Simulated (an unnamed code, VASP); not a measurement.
## AlN in VASP and in the unnamed code

Contents of INCAR:

```
  ALGO = Normal
  EDIFF = 1E-6
  ENCUT = 520
  ISIF = 2
  ISMEAR = 0
  LASPH = T
  LCHARG = T
  LELF = T
  LREAL = F
  LVHAR = T
  LWAVE = F
  NBANDS = 16
  NELM = 100
  PREC = Accurate
  SIGMA = 0.05
```

Contents of KPOINTS:

```
k-points
0
Gamma
  9 9 6
```

The input POSCAR:

```
AlN
1.0
    3.2486697589      0.0000000000      0.0000000000
   -1.6243348794      2.8134305397      0.0000000000
    0.0000000000      0.0000000000      4.0666517166
Al N
2 2
Direct
    0.3333333333      0.6666666667      0.7554689695
    0.6666666667      0.3333333333      0.2554689695
    0.3333333333      0.6666666667      0.2394651809
    0.6666666667      0.3333333333      0.7394651809
```

Input for the unnamed code:

```yaml
crystal:
  lattice:
    - [3.2486697589, 0.0, 0.0]
    - [-1.6243348794, 2.8134305397, 0.0]
    - [0.0, 0.0, 4.0666517166]
  atoms:
    - { symbol: Al, position: [0.3333333333, 0.6666666667, 0.7554689695] }
    - { symbol: Al, position: [0.6666666667, 0.3333333333, 0.2554689695] }
    - { symbol: "N", position: [0.3333333333, 0.6666666667, 0.2394651809] }
    - { symbol: "N", position: [0.6666666667, 0.3333333333, 0.7394651809] }
basis:
  ecutwfc: 520.0
kpoints:
  mp_grid: { grid: [9, 9, 6] }
hamiltonian:
  xc: lda
  pseudopotentials: { kind: paw, paw: { folder: soft_1 } }
scf:
  occupations: { method: gaussian, width: 0.05 }
output:
  forces: true
  stress: true
  eigenvalues: true
  write_density: true
  write_potential: true
  elf: true
  volumetric_format: npy
```

Change from the starting cell: mode 4 frozen in at -0.043 Å, equal normal strain along x, y and z -0.0083.

Alike in both runs: task single point; functional LDA; k mesh 9 × 9 × 6; occupations gaussian, width 0.05 eV; no spin polarisation.

```csv
,VASP,unnamed code
version,VASP 6.6.1,unnamed code
potentials or method,"VASP PAW LDA potentials, release 64 (Al, N), cutoff 520 eV","scalar-relativistic, plane waves, PAW"
valence electrons in the cell,16,16
```

The unnamed code gave:

| Property | Result |
| --- | --- |
| gap on the k mesh at the Fermi level (eV) | 3.82 |
| least direct gap on the mesh (eV) | 3.82 |
| pressure (GPa) | 6.4 |
| traceless stress, the component that is largest in VASP (GPa) | 1.00 |
| rms of the force components (eV/Å) | 0.140 |

What did VASP give for the same quantities?

gap on the k mesh at the Fermi level (eV): 3.83; least direct gap on the mesh (eV): 3.83; pressure (GPa): 7.1; traceless stress, the component that is largest in VASP (GPa): 0.87; rms of the force components (eV/Å): 0.146.

LDA's correlation is that of Perdew and Zunger in VASP and of Perdew and Wang (1992) in the unnamed code. Atom by atom the forces differ by 0.007 eV/Å (rms over components).

How long it took:

- unnamed code: 1.2 s of wall time on 1 thread of an AMD EPYC 9R45 (Zen 5), started by `dft run input.yaml --threads 1 --pin off --max-ram 2048MiB --backend cpu --events-out ev --progress --plain --runs-dir out`.

Each run was timed once on a host shared with other jobs, which can slow it. A run may also have computed things that aren't shown. The unnamed code was a development build. These times show the scale of the cost.
